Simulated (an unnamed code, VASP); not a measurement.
**Two plane-wave programs on WS2**

Contents of INCAR:

```
SYSTEM = WS2
PREC = Accurate ; ENCUT = 520
EDIFF = 1E-7 ; ISMEAR = 0
SIGMA = 0.05 ; LREAL = .FALSE.
LASPH = .TRUE. ; NELM = 60
ALGO = Normal ; ISIF = 2
LWAVE = .FALSE. ; LCHARG = .FALSE.
GGA = PS ; NBANDS = 35
```

The input KPOINTS:

```
regular mesh
0
G
  12 12 2
  0 0 0
```

Contents of POSCAR:

```
WS2
1.0
    3.1458813836      0.0000000000      0.0000000000
   -1.5729406918      2.7244131955      0.0000000000
    0.0000000000      0.0000000000     23.5674572586
W S
2 4
Direct
    0.3148007992      0.6574003996      0.6327265006
    0.6666666667      0.3333333333      0.3654241421
    0.3333333333      0.6666666667      0.2989469828
    0.6666666667      0.3333333333      0.5680493466
    0.3333333333      0.6666666667      0.4319506534
    0.6666666667      0.3333333333      0.7010530172
```

Input for the unnamed code:

```yaml
crystal:
  lattice:
    - [3.1458813836, 0.0, 0.0]
    - [-1.5729406918, 2.7244131955, 0.0]
    - [0.0, 0.0, 23.5674572586]
  atoms:
    - { symbol: W, position: [0.3148007992, 0.6574003996, 0.6327265006] }
    - { symbol: W, position: [0.6666666667, 0.3333333333, 0.3654241421] }
    - { symbol: S, position: [0.3333333333, 0.6666666667, 0.2989469828] }
    - { symbol: S, position: [0.6666666667, 0.3333333333, 0.5680493466] }
    - { symbol: S, position: [0.3333333333, 0.6666666667, 0.4319506534] }
    - { symbol: S, position: [0.6666666667, 0.3333333333, 0.7010530172] }
basis:
  ecutwfc: 420
kpoints:
  mp_grid: { grid: [12, 12, 2] }
hamiltonian:
  xc: pbesol
scf:
  occupations: { method: gaussian, width: 0.05 }
output:
  forces: true
  stress: true
  eigenvalues: true
```

Alike in both runs: task single point; functional PBEsol; k mesh 12 × 12 × 2; occupations gaussian, width 0.05 eV; no spin polarisation.

|  | VASP | unnamed code |
| --- | --- | --- |
| version | VASP 6.6.1 | unnamed code |
| potentials or method | VASP PAW PBE potentials, release 64 (W_sv, S) | scalar-relativistic, plane waves, PAW |
| plane-wave cutoff (eV) | 520 | 420 |
| valence electrons in the cell | 52 | 52 |

The unnamed code gave:

| Quantity | Value |
| --- | --- |
| gap on the k mesh at the Fermi level (eV) | 1.42 |
| least direct gap on the mesh (eV) | 1.88 |
| rms of the force components (eV/Å) | 0.532 |

Task: Which values does VASP return?

Result: gap on the k mesh at the Fermi level (eV): 1.44; least direct gap on the mesh (eV): 1.89; rms of the force components (eV/Å): 0.534.

VASP's potentials were made for PBE, not for PBEsol. Atom by atom the forces differ by 0.010 eV/Å (rms over components).

Spin-orbit coupling is off throughout.

Time and hardware:

- unnamed code: 35 s of wall time on 1 thread of an Intel Xeon Platinum 8488C (Sapphire Rapids), started by `dft run input.yaml --threads 1 --pin off --max-ram 2560MiB --backend cpu --events-out ev --progress --plain --runs-dir out`.

Each time is that of a single run on a shared host, so it is rough. A time includes anything else that the run computed. The unnamed code was a development build.
